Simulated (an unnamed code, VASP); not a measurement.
Two plane-wave programs on SrTiO3

INCAR

```
  ALGO = Normal
  DIPOL = 0.5 0.5 0.651
  EDIFF = 1E-6
  ENCUT = 520
  GGA = PE
  IDIPOL = 3
  ISIF = 2
  ISMEAR = 0
  LASPH = T
  LCHARG = F
  LDIPOL = T
  LREAL = F
  LWAVE = F
  NBANDS = 51
  NELM = 60
  PREC = Accurate
  SIGMA = 0.05
```

The input KPOINTS:

```
k-points
0
Gamma
  7 7 1
```

Contents of POSCAR:

```
SrTiO3
1.0
    3.8677060746      0.0000000000      0.0000000000
    0.0000000000      3.8677060746      0.0000000000
    0.0000000000      0.0000000000     30.6016081968
Ti O Sr
2 6 2
Direct
    0.0000000000      0.0000000000      0.5628205097
    0.0000000000      0.0000000000      0.6927179040
    0.5000000000      0.0000000000      0.5607868217
    0.0000000000      0.5000000000      0.5592553449
    0.0000000000      0.0000000000      0.6247429827
    0.5000000000      0.0000000000      0.6908417580
    0.0000000000      0.5000000000      0.6907474527
    0.0000000000      0.0000000000      0.7555647184
    0.5000000000      0.5000000000      0.6198677427
    0.5000000000      0.5000000000      0.7485075839
```

Input for the unnamed code:

```yaml
crystal:
  lattice:
    - [3.8677060746, 0.0, 0.0]
    - [0.0, 3.8677060746, 0.0]
    - [0.0, 0.0, 30.6016081968]
  atoms:
    - { symbol: Ti, position: [0.0, 0.0, 0.5628205097] }
    - { symbol: O, position: [0.5, 0.0, 0.5607868217] }
    - { symbol: O, position: [0.0, 0.5, 0.5592553449] }
    - { symbol: Sr, position: [0.5, 0.5, 0.6198677427] }
    - { symbol: O, position: [0.0, 0.0, 0.6247429827] }
    - { symbol: Ti, position: [0.0, 0.0, 0.692717904] }
    - { symbol: O, position: [0.5, 0.0, 0.690841758] }
    - { symbol: O, position: [0.0, 0.5, 0.6907474527] }
    - { symbol: Sr, position: [0.5, 0.5, 0.7485075839] }
    - { symbol: O, position: [0.0, 0.0, 0.7555647184] }
basis:
  ecutwfc: 420
kpoints:
  mp_grid: { grid: [7, 7, 1] }
hamiltonian:
  xc: pbe
scf:
  occupations: { method: gaussian, width: 0.05 }
output:
  forces: true
  stress: true
  eigenvalues: true
  write_density: true
  write_potential: true
  elf: true
  volumetric_format: npy
efield:
  axis: 3
  dipole_correction: true
  ramp_width: 0.04
```

Alike in both runs: task single point; functional PBE; k mesh 7 × 7 × 1; occupations gaussian, width 0.05 eV; no spin polarisation.

```csv
,VASP,unnamed code
version,VASP 6.6.1,unnamed code
potentials or method,"VASP PAW PBE potentials, release 64 (Ti_sv, O, Sr_sv)","scalar-relativistic, plane waves, PAW"
plane-wave cutoff (eV),520,420
valence electrons in the cell,80,80
```

|  | VASP | unnamed code | unnamed code less VASP |
| --- | --- | --- | --- |
| gap on the k mesh at the Fermi level (eV) | 0.95 | 0.99 | +0.038 |
| least direct gap on the mesh (eV) | 1.57 | 1.60 | +0.032 |
| rms of the force components (eV/Å) | 0.144 | 0.157 | +0.0135 |

The unnamed code's warnings: xc potential rough in thin density.

Time and hardware:

|  | unnamed code | VASP |
| --- | --- | --- |
| wall time | 26 s | not given |
| run on | 4 threads | 1 core |
| processor | Intel Xeon at 2.7 GHz | Intel Xeon Platinum 8259CL (Skylake/Cascade Lake) |
| launch command | `dft run input.yaml --threads 4 --pin off --max-ram 10240MiB --backend cpu --events-out ev --progress --plain --runs-dir out` | `mpirun -np 1 vasp_std > vasp.out` |

Each run was timed once on a shared host, so it is rough. A time includes anything else that the run computed. The unnamed code was a development build.
